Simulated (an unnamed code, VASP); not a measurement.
# Two plane-wave programs on MgPd

File INCAR:

```
SYSTEM = MgPd
ALGO     = Normal         ! electronic algorithm
EDIFF    = 1E-6           ! SCF threshold, eV
ENCUT    = 520            ! plane-wave cutoff, eV
ISIF     = 2              ! what is computed and relaxed
ISMEAR   = -1             ! smearing method
LASPH    = .TRUE.         ! aspherical terms in the spheres
LCHARG   = .TRUE.         ! write CHGCAR
LELF     = .TRUE.         ! ELF
LREAL    = .FALSE.        ! projectors in reciprocal space
LVHAR    = .TRUE.       
LWAVE    = .FALSE.        ! write WAVECAR
NBANDS   = 13             ! bands
NELM     = 60             ! most SCF steps
PREC     = Accurate       ! precision mode
SIGMA    = 0.1            ! smearing width, eV
```

Contents of KPOINTS:

```
k-points
0
G
  6 6 6
  0 0 0
```

The input POSCAR:

```
MgPd
1.0
    3.1652579132      0.0000000000      0.0000000000
    0.0000000000      3.1652579132      0.0000000000
    0.0000000000      0.0000000000      3.1652579132
Mg Pd
1 1
Direct
    0.0301200000      0.0760700000      0.0069200000
    0.4901100000      0.5303400000      0.4926200000
```

Input for the unnamed code:

```yaml
crystal:
  lattice:
    - [3.165257913190626, 0.0, 0.0]
    - [0.0, 3.165257913190626, 0.0]
    - [0.0, 0.0, 3.165257913190626]
  atoms:
    - { symbol: Mg, position: [0.03012, 0.07607, 0.00692] }
    - { symbol: Pd, position: [0.49011, 0.53034, 0.49262] }
basis:
  ecutwfc: 540.0
  xc_grid: 2
kpoints:
  mp_grid:
    grid: [6, 6, 6]
hamiltonian:
  xc: lda
scf:
  convergence:
    dr2_threshold: 1.0e-09
  occupations:
    method: fermi_dirac
output:
  forces: true
  stress: true
```

Alike in both runs: task single point; functional LDA; k mesh 6 × 6 × 6; no spin polarisation.

|  | VASP | unnamed code |
| --- | --- | --- |
| version | VASP 6.6.1 | unnamed code |
| potentials or method | VASP PAW LDA potentials, release 64 (Mg, Pd), cutoff 520 eV | plane waves, PAW |
| occupations | fermi-dirac, width 0.1 eV | fermi-dirac |
| valence electrons in the cell | 12 | 28 |

The unnamed code gave:

```
pressure (GPa)                                                : -4.2
traceless stress, the component that is largest in VASP (GPa) : 1.17
rms of the force components (eV/Å)                            : 0.457
```

What did VASP give for the same quantities?

Pressure (GPa): -4.5; traceless stress, the component that is largest in VASP (GPa): 1.18; rms of the force components (eV/Å): 0.460.

LDA's correlation is that of Perdew and Zunger in VASP and of Perdew and Wang (1992) in the unnamed code. Atom by atom the forces differ by 0.004 eV/Å (rms over components). VASP's potentials hold 12 valence electrons a cell and the unnamed code's 28, so a difference there can come from the potentials and not from the codes. The unnamed code's warnings: stress scf threshold loose.
